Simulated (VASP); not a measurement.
# GeSeO in VASP: notebook

Runs on GeSeO. Level: r2SCAN. Tasks: single point.

Everything below comes from runs of VASP 6.6.1. Logs are shortened: lines on timing, memory, paths and dates and some standing lists are left out, and cuts for length are marked.

**1. The cell of the first run**

The cell holds a slab with vacuum, 3 atoms: a = 3.247 Å, b = 3.247 Å, c = 28.841 Å, α = 90.00°, β = 90.00°, γ = 120.00°.

**2. Single point, r2SCAN**

File POSCAR:

```
GeSeO
1.0
    3.2470623631      0.0000000000      0.0000000000
   -1.6235311816      2.8120384941      0.0000000000
    0.0000000000      0.0000000000     28.8412363048
Ge O Se
1 1 1
Direct
    0.0000000000      0.0000000000      0.3205328989
    0.3333333333      0.6666666667      0.3506166860
    0.6666666667      0.3333333333      0.2650100067
```

File INCAR.step1:

```
SYSTEM = GeSeO
ALGO = Normal
DIPOL = 0.5 0.5 0.312
EDIFF = 1E-4
ENCUT = 520
GGA = PE
IDIPOL = 3
ISMEAR = -1
LASPH = .TRUE.
LCHARG = .FALSE.
LDIPOL = .TRUE.
LREAL = .FALSE.
LWAVE = .TRUE.
NBANDS = 20
NELM = 60
PREC = Accurate
SIGMA = 0.02
```

File INCAR.step2:

```
SYSTEM = GeSeO
ALGO = Normal
DIPOL = 0.5 0.5 0.312
EDIFF = 1E-6
ENCUT = 520
IDIPOL = 3
ISIF = 2
ISMEAR = -1
ISTART = 1
LASPH = .TRUE.
LCHARG = .FALSE.
LDIPOL = .TRUE.
LMIXTAU = .TRUE.
LREAL = .FALSE.
LWAVE = .FALSE.
METAGGA = R2SCAN
NBANDS = 20
NELM = 60
PREC = Accurate
SIGMA = 0.02
```

File KPOINTS:

```
k-points
0
G
  12 12 1
  0 0 0
```

Potentials or basis: VASP PAW PBE potentials, release 64 (Ge_d, O, Se).

Started as:

```bash
cat potpaw_PBE.64/Ge_d/POTCAR potpaw_PBE.64/O/POTCAR potpaw_PBE.64/Se/POTCAR > POTCAR
cp INCAR.step1 INCAR
mpirun -np 1 vasp_std > vasp.out
cp INCAR.step2 INCAR
mpirun -np 1 vasp_std > vasp.out
```

OUTCAR:

```text
SYSTEM = GeSeO
   EDIFF = 1E-6
   ENCUT = 520
   ISIF = 2
   ISMEAR = -1
   ISTART = 1
   LASPH = .TRUE.
   LREAL = .FALSE.
   METAGGA = R2SCAN
   NELM = 60
   PREC = Accurate

 ion  position               nearest neighbor table
   1  0.000  0.000  0.321-   2 2.07   2 2.07   2 2.07   3 2.47   3 2.47   3 2.47
   2  0.333  0.667  0.351-   1 2.07   1 2.07   1 2.07
   3  0.667  0.333  0.265-   1 2.47   1 2.47   1 2.47

  LATTYP: Found a hexagonal cell.
 ALAT       =     3.2470623631
 C/A-ratio  =     8.8822551216

  Lattice vectors:

 A1 = (   3.2470623631,   0.0000000000,   0.0000000000)
 A2 = (  -1.6235311816,   2.8120384941,   0.0000000000)
 A3 = (   0.0000000000,   0.0000000000,  28.8412363048)

Analysis of symmetry for initial positions (statically):
=====================================================================
 Subroutine PRICEL returns:
 Original cell was already a primitive cell.

 Routine SETGRP: Setting up the symmetry group for a
 hexagonal supercell.

 Subroutine GETGRP returns: Found  6 space group operations
 (whereof  6 operations were pure point group operations)
 out of a pool of 24 trial point group operations.

The static configuration has the point symmetry C_3v.

Analysis of symmetry for dynamics (positions and initial velocities):
=====================================================================
 Subroutine PRICEL returns:
 Original cell was already a primitive cell.

 Routine SETGRP: Setting up the symmetry group for a
 hexagonal supercell.

 Subroutine GETGRP returns: Found  6 space group operations
 (whereof  6 operations were pure point group operations)
 out of a pool of 24 trial point group operations.

The dynamic configuration has the point symmetry C_3v.

 Subroutine INISYM returns: Found  6 space group operations
 (whereof  6 operations are pure point group operations),
 and found     1 'primitive' translations

----------------------------------------------------------------------------------------

                                     Primitive cell

  volume of cell :     263.3454

  direct lattice vectors                    reciprocal lattice vectors
     3.247062363  0.000000000  0.000000000     0.307970679  0.177806954  0.000000000
    -1.623531182  2.812038494  0.000000000     0.000000000  0.355613909  0.000000000
     0.000000000  0.000000000 28.841236305     0.000000000  0.000000000  0.034672577

  length of vectors
     3.247062363  3.247062363 28.841236305     0.355613909  0.355613909  0.034672577

  position of ions in fractional coordinates (direct lattice)
     0.000000000  0.000000000  0.320532899
     0.333333333  0.666666667  0.350616686
     0.666666667  0.333333333  0.265010007

  ion indices of the primitive-cell ions
   primitive index   ion index
                 1           1
                 2           2
                 3           3

----------------------------------------------------------------------------------------

 KPOINTS: k-points

Automatic generation of k-mesh.
 Grid dimensions read from file:
 generate k-points for:   12   12    1

 Generating k-lattice:

  Cartesian coordinates                     Fractional coordinates (reciprocal lattice)
     0.025664223  0.014817246  0.000000000     0.083333333  0.000000000  0.000000000
     0.000000000  0.029634492  0.000000000     0.000000000  0.083333333  0.000000000
     0.000000000  0.000000000  0.034672577     0.000000000  0.000000000  1.000000000

  Length of vectors
     0.029634492  0.029634492  0.034672577

  Shift w.r.t. Gamma in fractional coordinates (k-lattice)
     0.000000000  0.000000000  0.000000000

 Subroutine IBZKPT returns following result:
 ===========================================

 Found     19 irreducible k-points:

 Following reciprocal coordinates:
            Coordinates               Weight
  0.000000  0.000000  0.000000      1.000000
  0.083333  0.000000  0.000000      6.000000
  0.166667  0.000000  0.000000      6.000000
  0.250000  0.000000  0.000000      6.000000
  0.333333  0.000000  0.000000      6.000000
  0.416667  0.000000  0.000000      6.000000
[... 11 lines left out ...]
  0.333333  0.250000  0.000000     12.000000
  0.333333  0.333333  0.000000      2.000000
   k-points           NKPTS =     19   k-points in BZ     NKDIM =     19   number of bands    NBANDS=     20
   number of dos      NEDOS =    301   number of ions     NIONS =      3
   total plane-waves  NPLWV = 124416
   dimension x,y,z NGX =    24 NGY =   24 NGZ =  216
   dimension x,y,z NGXF=    48 NGYF=   48 NGZF=  432
   ions per type =               1   1   1
   NGX,Y,Z   is equivalent  to a cutoff of  12.29, 12.29, 12.45 a.u.
   NGXF,Y,Z  is equivalent  to a cutoff of  24.58, 24.58, 24.90 a.u.
 SYSTEM =  GeSeO
   PREC   = accura    normal or accurate (medium, high low for compatibility)
   ISTART =      1    job   : 0-new  1-cont  2-samecut
   ICHARG =      0    charge: 1-file 2-atom 10-const
   ISPIN  =      1    spin polarized calculation?
   LNONCOLLINEAR =      F non collinear calculations
   LSORBIT =      F    spin-orbit coupling
   LASPH  =      T    aspherical Exc in radial PAW
   ENCUT  =  520.0 eV  38.22 Ry    6.18 a.u.   6.04  6.04 53.63*2*pi/ulx,y,z
   NELM   =     60;   NELMIN=  2; NELMDL=  0     # of ELM steps
   EDIFF  = 0.1E-05   stopping-criterion for ELM
   LREAL  =      F    real-space projection
   EDIFFG = 0.1E-04   stopping-criterion for IOM
   NSW    =      0    number of steps for IOM
   IBRION =     -1    ionic relax: 0-MD 1-quasi-New 2-CG
   NFREE  =      0    steps in history (QN), initial steepest desc. (CG)
   ISIF   =      2    stress and relaxation
   ISYM   =      2    0-nonsym 1-usesym 2-fastsym
   POTIM  = 0.5000    time-step for ionic-motion
   TEBEG  =    0.0;   TEEND  =   0.0 temperature during run
   PSTRESS=    0.0 pullay stress
   NELECT =      26.0000    total number of electrons
   NUPDOWN=      -1.0000    fix difference up-down
   EMIN   =  10.00;   EMAX   =-10.00  energy-range for DOS
   EFERMI =   0.00;   METHOD = LEGACY
   ISMEAR =    -1;   SIGMA  =   0.02  broadening in eV -4-tet -1-fermi 0-gaus
   EFERMI_NEDOS =   21; number of points for ismear=-14 and -15
   IALGO  =     38    algorithm
   IMIX   =      4    mixing-type and parameters
     AMIX     =   0.40;   BMIX     =  1.00
     AMIX_MAG =   1.60;   BMIX_MAG =  1.00
  volume/ion in A,a.u.               =      87.78       592.38
  Fermi-wavevector in a.u.,A,eV,Ry     =   0.756642  1.429847  7.789441  0.572508
  Thomas-Fermi vector in A             =   1.854809
   LORBIT       =      0    0 simple, 1 ext, 2 COOP (PROOUT), +10 PAW based schemes
   METAGGA = R2SCAN    functional components
   LHFCALC =     F    Hartree Fock is set to
   AEXX    =    0.0000 exact exchange contribution
   IVDW    =     0    specifies the selected vdW correction
   LEPSILON=     F    determine dielectric tensor
   LRPA    =     F    only Hartree local field effects (RPA)
 non-spin polarized calculation
  energy-cutoff  :      520.00
  volume of cell :      263.35
 maximum number of plane-waves:      7194
   NGX = 13   NGY = 13   NGZ =107

 number of electron      26.0000009 magnetization

 dipolmoment           0.000000      0.000000      0.046220 electrons x Angstroem

 Free energy of the ion-electron system (eV)
  ---------------------------------------------------
  ext. energy  EPLUGINS =         0.00000000
  ---------------------------------------------------
  free energy    TOTEN  =       -35.37606957 eV

  energy without entropy =      -35.37484292  energy(sigma->0) =      -35.37545624

 E-fermi :  -3.3707     XC(G=0):  -2.2850

 val. band max:       -3.3838710486   @ k =   0.0833   0.0000   0.0000
 cond. band min:      -3.2825406942   @ k =   0.0833   0.0000   0.0000
 fundamental gap:      0.1013303543
 Fermi energy:        -3.3706945530

 k-point     1 :       0.0000    0.0000    0.0000
  band No.  band energies     occupation
      1     -30.0803      2.00000
      2     -30.0803      2.00000
      3     -30.0692      2.00000
      4     -30.0256      2.00000
      5     -30.0256      2.00000
      6     -24.5786      2.00000
[... 12 lines left out ...]
     19       2.4188      0.00000
     20       2.4189      0.00000

 k-point     2 :       0.0833    0.0000    0.0000
  band No.  band energies     occupation
      1     -30.0896      2.00000
      2     -30.0779      2.00000
      3     -30.0629      2.00000
      4     -30.0271      2.00000
      5     -30.0251      2.00000
      6     -24.5217      2.00000
[... 12 lines left out ...]
     19       2.5698      0.00000
     20       2.6274      0.00000

 k-point     3 :       0.1667    0.0000    0.0000
  band No.  band energies     occupation
      1     -30.1081      2.00000
      2     -30.0719      2.00000
      3     -30.0532      2.00000
      4     -30.0304      2.00000
      5     -30.0230      2.00000
      6     -24.3608      2.00000
[... 12 lines left out ...]
     19       2.9487      0.00000
     20       3.0968      0.00000

 k-point     4 :       0.2500    0.0000    0.0000
  band No.  band energies     occupation
      1     -30.1313      2.00000
      2     -30.0659      2.00000
      3     -30.0460      2.00000
      4     -30.0311      2.00000
      5     -30.0182      2.00000
      6     -24.1266      2.00000
[... 314 lines left out ...]
 k-point    18 :       0.3333    0.2500    0.0000
  band No.  band energies     occupation
      1     -30.1547      2.00000
      2     -30.0836      2.00000
      3     -30.0343      2.00000
      4     -30.0220      2.00000
      5     -30.0129      2.00000
      6     -23.4984      2.00000
[... 12 lines left out ...]
     19       6.4268      0.00000
     20       6.7014      0.00000

 k-point    19 :       0.3333    0.3333    0.0000
  band No.  band energies     occupation
      1     -30.1511      2.00000
      2     -30.0888      2.00000
      3     -30.0277      2.00000
      4     -30.0210      2.00000
      5     -30.0199      2.00000
      6     -23.4603      2.00000
[... 12 lines left out ...]
     19       6.9608      0.00000
     20       7.0236      0.00000

------------------------ aborting loop because EDIFF is reached ----------------------------------------

 vacuum level on the upper side and lower side of the slab       (xc-potential included)         0.455        -0.444

  FORCE on cell =-STRESS in cart. coord.  units (eV):
  Direction    XX          YY          ZZ          XY          YZ          ZX
  --------------------------------------------------------------------------------------
  -------------------------------------------------------------------------------------
  Total        0.0675965      0.0675965      0.0100802     -0.0000000      0.0000000      0.0000000
  in kB        0.4112532      0.4112532      0.0613272     -0.0000000      0.0000000      0.0000000
  external PRESSURE =       0.2946112 kB  Pullay stress =       0.0000000 kB

 VOLUME and BASIS-vectors are now :
 -----------------------------------------------------------------------------
  energy-cutoff  :      520.00
  volume of cell :      263.35
      direct lattice vectors                 reciprocal lattice vectors
     3.247062363  0.000000000  0.000000000     0.307970679  0.177806954  0.000000000
    -1.623531182  2.812038494  0.000000000     0.000000000  0.355613909  0.000000000
     0.000000000  0.000000000 28.841236305     0.000000000  0.000000000  0.034672577

 POSITION                                       TOTAL-FORCE (eV/Angst)
 -----------------------------------------------------------------------------------
      0.00000      0.00000      9.24457         0.000000     -0.000000     -0.008011
     -0.00000      1.87469     10.11222        -0.000000      0.000000      0.025931
      1.62353      0.93735      7.64322         0.000000     -0.000000     -0.017920
 -----------------------------------------------------------------------------------
    total drift:                                0.000001     -0.000001     -0.005615

  FREE ENERGIE OF THE ION-ELECTRON SYSTEM (eV)
  ---------------------------------------------------
  free  energy   TOTEN  =       -35.3760695676 eV

  energy  without entropy=      -35.3748429208  energy(sigma->0) =      -35.37545624

 vacuum level on the upper side and lower side of the slab         2.383         1.467
```

It took 11 min on 1 thread of Intel Xeon Platinum 8259CL at 2.50GHz (Skylake/Cascade Lake), shared host; peak memory 0.45 GiB.

Results:

```yaml
Free_energy: -35.3761 eV
Largest_force: 0.026 eV/Å
Band_gap_on_the_k_mesh: zero (band 13 reaches -3.14 eV, above the bottom of band 14 at -3.46 eV)
```

Forces in eV/Å, atoms in the order of the input:
```
Ge   0.000  0.000 -0.008
O    0.000  0.000  0.026
Se   0.000  0.000 -0.018
```

Caveat: the PAW data sets were made with another functional, which shifts forces and pressure a little.

[end of part 1 of 2]
